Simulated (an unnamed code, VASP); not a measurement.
**MgSe: VASP beside the unnamed code**

Contents of INCAR:

```
SYSTEM = MgSe
PREC = Accurate ; ENCUT = 520
EDIFF = 1E-8 ; ISMEAR = 0
SIGMA = 0.1 ; LREAL = .FALSE.
LASPH = .TRUE. ; NELM = 120
ALGO = Normal ; ISIF = 2
LWAVE = .FALSE. ; LCHARG = .FALSE.
GGA = PE ; LEFG = .TRUE.
NBANDS = 11 ; GGA_COMPAT = .FALSE.
```

Contents of KPOINTS:

```
Automatic mesh
0
G
  4 4 4
  0 0 0
```

File POSCAR:

```
MgSe
1.0
    0.0000000000      2.9689276942      2.9689276942
    2.9689276942      0.0000000000      2.9689276942
    2.9689276942      2.9689276942      0.0000000000
Mg Se
1 1
Direct
    0.0000000000      0.0000000000      0.0000000000
    0.2500000000      0.2500000000      0.2500000000
```

Input for the unnamed code:

```yaml
crystal:
  lattice:
    - [0.0, 2.9689276942, 2.9689276942]
    - [2.9689276942, 0.0, 2.9689276942]
    - [2.9689276942, 2.9689276942, 0.0]
  atoms:
    - { symbol: Mg, position: [0.0, 0.0, 0.0] }
    - { symbol: Se, position: [0.25, 0.25, 0.25] }
basis:
  ecutwfc: 420
kpoints:
  mp_grid: { grid: [4, 4, 4] }
  band_path: { path: [VBM, CBM], npoints: 5 }
hamiltonian:
  xc: pbe
scf:
  occupations: { method: gaussian, width: 0.1 }
output:
  forces: true
  stress: true
  eigenvalues: true
  efg: {}
```

Alike in both runs: task electric field gradients; functional PBE; k mesh 4 × 4 × 4; occupations gaussian, width 0.1 eV; no spin polarisation.

|  | VASP | unnamed code |
| --- | --- | --- |
| version | VASP 6.6.1 | unnamed code |
| potentials or method | VASP PAW PBE potentials, release 64 (Mg, Se), cutoff 520 eV | scalar-relativistic, plane waves, PAW |
| valence electrons in the cell | 8 | 26 |

|  | VASP | unnamed code | unnamed code less VASP |
| --- | --- | --- | --- |
| gap on the k mesh at the Fermi level (eV) | 2.65 | 2.66 | +0.007 |
| least direct gap on the mesh (eV) | 2.65 | 2.66 | +0.007 |
| pressure (GPa) | 1.4 | 1.5 | +0.05 |

VASP's potentials hold 8 valence electrons a cell and the unnamed code's 26, so a difference there can come from the potentials and not from the codes.

The k mesh is coarse, so the values compare programs but aren't converged.

Time and hardware:

- unnamed code: 13 s of wall time on 1 thread (processor not recorded), started by `dft run input.yaml --threads 1 --pin off --max-ram 1331MiB --backend cpu --events-out ev --progress --plain --runs-dir out`.

Each time is that of a single run on a shared host, so it is rough. A run may also have computed things that aren't shown. The unnamed code was a development build.
